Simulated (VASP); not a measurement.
Write the native input for VASP 6.6.1 that does the following.

| Quantity | Value |
| --- | --- |
| Task | single point |
| Functional | PBEsol |
| Dispersion | D3(BJ) |
| Potentials or basis | VASP PAW PBE potentials, release 64 (Hg_sv_GW) |
| Cutoff | 550 eV |
| k mesh | 18 × 18 × 10 |
| Occupations | gaussian, width 0.15 eV |
| Spin | no spin polarisation |
| Dipole correction | no |
| Further INCAR settings | ALGO = Normal; EDIFF = 1e-06; NBANDS = 27 |

The structure of Hg lies in POSCAR:

```
Hg
1.0
    3.2329000000      0.0000000000      0.0000000000
   -1.6164500000      2.7997735279      0.0000000000
    0.0000000000      0.0000000000      4.6914000000
Hg
2
Direct
    0.6666666667      0.3333333333      0.7500000000
    0.3333333333      0.6666666667      0.2500000000
```

These files were run (other wordings do the same):

INCAR

```
SYSTEM = Hg
PREC = Accurate
ENCUT = 550
EDIFF = 1E-6
ISMEAR = 0
SIGMA = 0.15
LREAL = .False.
LASPH = .True.
NELM = 120
ALGO = Normal
ISIF = 2
LWAVE = .False.
LCHARG = .False.
GGA = PS
IVDW = 12
NBANDS = 27
GGA_COMPAT = .False.
```

KPOINTS

```
Automatic mesh
0
Gamma
  18 18 10
  0 0 0
```

Potentials or basis: VASP PAW PBE potentials, release 64 (Hg_sv_GW).

Run with:

```bash
$ cat potpaw_PBE.64/Hg_sv_GW/POTCAR > POTCAR
$ mpirun -np 1 vasp_std > vasp.out
```

It gave:

```json
{
 "Pressure": "1.8 GPa",
 "Band gap on the k mesh": "zero (bands 20 and 21 overlap by 1.27 eV)",
 "Dispersion energy per atom": "-0.472 eV"
}
```

Caveat: the PAW data sets were made with another functional, which shifts forces and pressure a little; spin-orbit coupling is left out, which moves the levels of the heavy elements.

Run time: 3.1 min on 1 thread of Intel(R) Xeon(R) Platinum 8259CL CPU @ 2.50GHz (Skylake/Cascade Lake), on a shared host, peak memory 0.39 GiB.
